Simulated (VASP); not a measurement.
# Al (P-1) in VASP: single point with PBEsol

Aim: the single point of Al with PBEsol.

Program: VASP 6.6.1. These are calculated values, not measurements. Logs are shortened: lines on timing, memory, paths and dates and some standing lists are left out, and cuts for length are marked.

### 1 The cell of the first run

The typed cell holds 2 atoms: a = 2.782 Å, b = 2.782 Å, c = 4.544 Å, α = 90.00°, β = 90.00°, γ = 109.47°.

### 2 Single point, PBEsol (atoms moved at random)

Input file INCAR:

```
PREC     = Accurate       # precision mode
ENCUT    = 500            # plane-wave cutoff, eV
EDIFF    = 1E-6           # SCF threshold, eV
ISMEAR   = 0              # smearing method
SIGMA    = 0.15           # smearing width, eV
LREAL    = False          # projectors in reciprocal space
LASPH    = True           # aspherical terms in the spheres
NELM     = 120            # most SCF steps
ALGO     = Normal         # electronic algorithm
ISIF     = 2              # what is computed and relaxed
LWAVE    = False          # write WAVECAR
LCHARG   = False          # write CHGCAR
GGA      = PS             # functional
NBANDS   = 10             # bands
GGA_COMPAT= False
```

Input file KPOINTS:

```
Automatic mesh
0
Gamma
  12 12 8
```

Input file POSCAR:

```
Al
1.0
   -1.6064390039      1.6064390039      1.6064390039
    1.6064390039     -1.6064390039      1.6064390039
    3.2128780077      3.2128780077      0.0000000000
Al
2
Direct
    0.0844139570      0.0951345509      0.0565380004
    0.4155860430      0.4048654491      0.4434619996
```

Potentials or basis: VASP PAW PBE potentials, release 64 (Al).

Command:

```sh
cat potpaw_PBE.64/Al/POTCAR > POTCAR
mpirun -np 1 vasp_std > vasp.out
```

OUTCAR:

```text
PREC = Accurate
   ENCUT = 500
   EDIFF = 1E-6
   ISMEAR = 0
   LREAL = False
   LASPH = True
   NELM = 120
   ISIF = 2
   GGA = PS

 ion  position               nearest neighbor table
   1  0.084  0.095  0.057-   2 2.04   2 2.80   2 2.89   2 2.97   2 2.97
   2  0.416  0.405  0.443-   1 2.04   1 2.80   1 2.89   1 2.97   1 2.97

  LATTYP: Found a base centered orthorhombic cell.
 ALAT       =     3.2128780078
 B/A-ratio  =     1.4142135624
 C/A-ratio  =     1.4142135623

  Lattice vectors:

 A1 = (  -1.6064390039,   1.6064390039,   1.6064390039)
 A2 = (   1.6064390039,  -1.6064390039,   1.6064390039)
 A3 = (   3.2128780077,   3.2128780077,   0.0000000000)

Analysis of symmetry for initial positions (statically):
=====================================================================
 Subroutine PRICEL returns:
 Original cell was already a primitive cell.

 Routine SETGRP: Setting up the symmetry group for a
 base centered orthorhombic supercell.

 Subroutine GETGRP returns: Found  2 space group operations
 (whereof  1 operations were pure point group operations)
 out of a pool of  8 trial point group operations.

The static configuration has the point symmetry C_1 .
 The point group associated with its full space group is S_2 .

Analysis of symmetry for dynamics (positions and initial velocities):
=====================================================================
 Subroutine PRICEL returns:
 Original cell was already a primitive cell.

 Routine SETGRP: Setting up the symmetry group for a
 base centered orthorhombic supercell.

 Subroutine GETGRP returns: Found  2 space group operations
 (whereof  1 operations were pure point group operations)
 out of a pool of  8 trial point group operations.

The dynamic configuration has the point symmetry C_1 .
 The point group associated with its full space group is S_2 .

 Subroutine INISYM returns: Found  2 space group operations
 (whereof  1 operations are pure point group operations),
 and found     1 'primitive' translations

----------------------------------------------------------------------------------------

                                     Primitive cell

  volume of cell :      33.1652

  direct lattice vectors                    reciprocal lattice vectors
    -1.606439004  1.606439004  1.606439004    -0.155623711  0.155623711  0.311247423
     1.606439004 -1.606439004  1.606439004     0.155623711 -0.155623711  0.311247423
     3.212878008  3.212878008  0.000000000     0.155623711  0.155623711  0.000000000

  length of vectors
     2.782433974  2.782433974  4.543695653     0.381198685  0.381198685  0.220085163

  position of ions in fractional coordinates (direct lattice)
     0.084413957  0.095134551  0.056538000
     0.415586043  0.404865449  0.443462000

  ion indices of the primitive-cell ions
   primitive index   ion index
                 1           1
                 2           2

----------------------------------------------------------------------------------------

 KPOINTS: Automatic mesh

Automatic generation of k-mesh.
 Grid dimensions read from file:
 generate k-points for:   12   12    8

 Generating k-lattice:

  Cartesian coordinates                     Fractional coordinates (reciprocal lattice)
    -0.012968643  0.012968643  0.025937285     0.083333333  0.000000000  0.000000000
     0.012968643 -0.012968643  0.025937285     0.000000000  0.083333333  0.000000000
     0.019452964  0.019452964  0.000000000     0.000000000  0.000000000  0.125000000

  Length of vectors
     0.031766557  0.031766557  0.027510645

  Shift w.r.t. Gamma in fractional coordinates (k-lattice)
     0.000000000  0.000000000  0.000000000

 Subroutine IBZKPT returns following result:
 ===========================================

 Found    580 irreducible k-points:

 Following reciprocal coordinates:
            Coordinates               Weight
  0.000000  0.000000  0.000000      1.000000
  0.083333  0.000000  0.000000      2.000000
  0.000000  0.083333  0.000000      2.000000
  0.166667  0.000000  0.000000      2.000000
  0.000000  0.166667  0.000000      2.000000
  0.250000  0.000000  0.000000      2.000000
[... 16 lines left out ...]
  0.500000  0.083333  0.000000      2.000000
  0.083333  0.500000  0.000000      2.000000
 [... further k-points ...]
   k-points           NKPTS =    580   k-points in BZ     NKDIM =    580   number of bands    NBANDS=     10
   number of dos      NEDOS =    301   number of ions     NIONS =      2
   total plane-waves  NPLWV =  14400
   dimension x,y,z NGX =    20 NGY =   20 NGZ =   36
   dimension x,y,z NGXF=    40 NGYF=   40 NGZF=   72
   ions per type =               2
   NGX,Y,Z   is equivalent  to a cutoff of  11.95, 11.95, 13.17 a.u.
   NGXF,Y,Z  is equivalent  to a cutoff of  23.90, 23.90, 26.34 a.u.
 SYSTEM =  unknown system
   PREC   = accura    normal or accurate (medium, high low for compatibility)
   ISTART =      0    job   : 0-new  1-cont  2-samecut
   ICHARG =      2    charge: 1-file 2-atom 10-const
   ISPIN  =      1    spin polarized calculation?
   LNONCOLLINEAR =      F non collinear calculations
   LSORBIT =      F    spin-orbit coupling
   LASPH  =      T    aspherical Exc in radial PAW
   ENCUT  =  500.0 eV  36.75 Ry    6.06 a.u.   5.07  5.07  8.28*2*pi/ulx,y,z
   NELM   =    120;   NELMIN=  2; NELMDL= -5     # of ELM steps
   EDIFF  = 0.1E-05   stopping-criterion for ELM
   LREAL  =      F    real-space projection
   EDIFFG = 0.1E-04   stopping-criterion for IOM
   NSW    =      0    number of steps for IOM
   IBRION =     -1    ionic relax: 0-MD 1-quasi-New 2-CG
   NFREE  =      0    steps in history (QN), initial steepest desc. (CG)
   ISIF   =      2    stress and relaxation
   ISYM   =      2    0-nonsym 1-usesym 2-fastsym
   POTIM  = 0.5000    time-step for ionic-motion
   TEBEG  =    0.0;   TEEND  =   0.0 temperature during run
   PSTRESS=    0.0 pullay stress
   NELECT =       6.0000    total number of electrons
   NUPDOWN=      -1.0000    fix difference up-down
   EMIN   =  10.00;   EMAX   =-10.00  energy-range for DOS
   EFERMI =   0.00;   METHOD = LEGACY
   ISMEAR =     0;   SIGMA  =   0.15  broadening in eV -4-tet -1-fermi 0-gaus
   EFERMI_NEDOS =   21; number of points for ismear=-14 and -15
   IALGO  =     38    algorithm
   IMIX   =      4    mixing-type and parameters
     AMIX     =   0.40;   BMIX     =  1.00
     AMIX_MAG =   1.60;   BMIX_MAG =  1.00
  volume/ion in A,a.u.               =      16.58       111.90
  Fermi-wavevector in a.u.,A,eV,Ry     =   0.925901  1.749698 11.664164  0.857292
  Thomas-Fermi vector in A             =   2.051805
   LORBIT       =      0    0 simple, 1 ext, 2 COOP (PROOUT), +10 PAW based schemes
   GGA     = PS    functional components
   LHFCALC =     F    Hartree Fock is set to
   AEXX    =    0.0000 exact exchange contribution
   IVDW    =     0    specifies the selected vdW correction
   LEPSILON=     F    determine dielectric tensor
   LRPA    =     F    only Hartree local field effects (RPA)
 non-spin polarized calculation
 Gauss-broadening in eV      SIGMA  =   0.15
  energy-cutoff  :      500.00
  volume of cell :       33.17
 maximum number of plane-waves:       858
   NGX = 11   NGY = 11   NGZ = 17

 number of electron       6.0000000 magnetization

 Free energy of the ion-electron system (eV)
  ---------------------------------------------------
  ext. energy  EPLUGINS =         0.00000000
  ---------------------------------------------------
  free energy    TOTEN  =        -6.17339435 eV

  energy without entropy =       -6.16333371  energy(sigma->0) =       -6.16836403

 E-fermi :   7.7273     XC(G=0): -10.1418

 val. band max:        7.7238271828   @ k =  -0.4167   0.3333   0.0000
 cond. band min:       7.7313072107   @ k =   0.2500   0.0833   0.1250
 fundamental gap:      0.0074800279
 Fermi energy:         7.7272948044

 k-point     1 :       0.0000    0.0000    0.0000
  band No.  band energies     occupation
      1      -3.6267      2.00000
      2       3.9253      2.00000
      3       3.9407      2.00000
      4      15.4685      0.00000
      5      15.6243      0.00000
      6      16.6242      0.00000
      7      17.0929      0.00000
      8      21.0847      0.00000
      9      22.2308      0.00000
     10      22.2502      0.00000

 k-point     2 :       0.0833    0.0000    0.0000
  band No.  band energies     occupation
      1      -3.4787      2.00000
      2       4.0585      2.00000
      3       4.0876      2.00000
      4      13.1882      0.00000
      5      15.2776      0.00000
      6      17.1634      0.00000
      7      19.1208      0.00000
      8      20.1509      0.00000
      9      20.4828      0.00000
     10      20.6691      0.00000

 k-point     3 :       0.0000    0.0833    0.0000
  band No.  band energies     occupation
      1      -3.4788      2.00000
      2       4.0586      2.00000
      3       4.0876      2.00000
      4      13.1871      0.00000
      5      15.2787      0.00000
      6      17.1524      0.00000
      7      19.1446      0.00000
      8      20.0780      0.00000
      9      20.5210      0.00000
     10      20.7396      0.00000

 k-point     4 :       0.1667    0.0000    0.0000
  band No.  band energies     occupation
      1      -3.0361      2.00000
      2       4.4615      2.00000
      3       4.5195      2.00000
      4      10.4911      0.00000
      5      14.7414      0.00000
      6      16.8564      0.00000
      7      17.6902      0.00000
      8      18.7554      0.00000
      9      19.9301      0.00000
     10      21.5007      0.00000
[... 222 lines left out ...]
 k-point    22 :       0.0833    0.4167    0.0000
  band No.  band energies     occupation
      1       0.6099      2.00000
      2       2.9519      2.00000
      3       7.7003      1.20119
      4       8.1648      0.00004
      5      10.3538      0.00000
      6      10.6212      0.00000
      7      11.9455      0.00000
      8      17.9052      0.00000
      9      19.3147      0.00000
     10      19.6132      0.00000

 k-point    23 :       0.5000    0.0833    0.0000
  band No.  band energies     occupation
      1       1.1123      2.00000
      2       2.3605      2.00000
      3       8.0553      0.00198
      4       8.6888      0.00000
      5       9.7601      0.00000
      6      10.1439      0.00000
      7      12.4500      0.00000
      8      17.4743      0.00000
      9      19.7615      0.00000
     10      19.9425      0.00000

 k-point    24 :       0.0833    0.5000    0.0000
  band No.  band energies     occupation
      1       1.1004      2.00000
      2       2.3772      2.00000
      3       8.0354      0.00368
      4       8.6831      0.00000
      5       9.7478      0.00000
      6      10.1709      0.00000
      7      12.4712      0.00000
      8      17.4547      0.00000
      9      19.7488      0.00000
     10      19.9873      0.00000

 [... further k-points ...]

------------------------ aborting loop because EDIFF is reached ----------------------------------------

  FORCE on cell =-STRESS in cart. coord.  units (eV):
  Direction    XX          YY          ZZ          XY          YZ          ZX
  --------------------------------------------------------------------------------------
  -------------------------------------------------------------------------------------
  Total        4.6315725      5.1480616      3.0388067      4.2297706      4.4093980      4.2047678
  in kB      223.7465493    248.6976105    146.8016526    204.3359046    213.0135214    203.1280480
  external PRESSURE =     206.4152708 kB  Pullay stress =       0.0000000 kB

 VOLUME and BASIS-vectors are now :
 -----------------------------------------------------------------------------
  energy-cutoff  :      500.00
  volume of cell :       33.17
      direct lattice vectors                 reciprocal lattice vectors
    -1.606439004  1.606439004  1.606439004    -0.155623711  0.155623711  0.311247423
     1.606439004 -1.606439004  1.606439004     0.155623711 -0.155623711  0.311247423
     3.212878008  3.212878008  0.000000000     0.155623711  0.155623711  0.000000000

 POSITION                                       TOTAL-FORCE (eV/Angst)
 -----------------------------------------------------------------------------------
      0.19887      0.16443      0.28843        -4.455308     -4.682320     -3.542804
      1.40757      1.44201      1.31801         4.455308      4.682320      3.542804
 -----------------------------------------------------------------------------------
    total drift:                               -0.000000     -0.000000     -0.000000

  FREE ENERGIE OF THE ION-ELECTRON SYSTEM (eV)
  ---------------------------------------------------
  free  energy   TOTEN  =        -6.1733943502 eV

  energy  without entropy=       -6.1633337110  energy(sigma->0) =       -6.16836403
```

Run time: 3.3 min. Hardware: 1 thread of Intel Xeon (Emerald Rapids), shared host; peak memory 0.25 GiB.

Results:

```yaml
Free_energy: -6.1734 eV
Pressure: 20.6 GPa
Largest_force: 7.371 eV/Å
Band_gap_on_the_k_mesh: zero (bands 3 and 4 overlap by 6.23 eV)
```

Forces on the atoms (eV/Å):
```
Al  -4.455 -4.682 -3.543
Al   4.455  4.682  3.543
```

Levels at points of the mesh, in eV from the Fermi level:
```csv
k point,band 1,band 2,band 3,band 4,band 5,band 6,band 7
"(0.00, 0.00, 0.00)",-11.35,-3.80,-3.79,7.74,7.90,8.90,9.37
"(0.50, 0.00, 0.00)",-6.40,-5.86,0.35,1.34,1.41,2.17,6.96
"(0.00, 0.50, 0.00)",-6.43,-5.83,0.32,1.36,1.38,2.20,7.08
"(0.50, 0.50, 0.00)",-4.67,-4.18,1.61,2.10,2.14,2.34,3.43
"(0.00, 0.00, 0.50)",-10.54,-7.93,3.59,4.77,8.38,8.69,9.36
"(0.50, 0.00, 0.50)",-5.67,-5.13,-2.90,-2.44,6.70,7.28,8.66
"(0.00, 0.50, 0.50)",-5.70,-5.10,-2.93,-2.42,6.68,7.26,8.69
"(0.50, 0.50, 0.50)",-4.00,-3.42,-1.20,-0.88,2.30,3.34,5.49
```

Caveat: the cell differs from its parent crystal (atoms moved at random); the stress differs along the axes, from 15 to 25 GPa; the PAW data sets were made with another functional, which shifts forces and pressure a little.
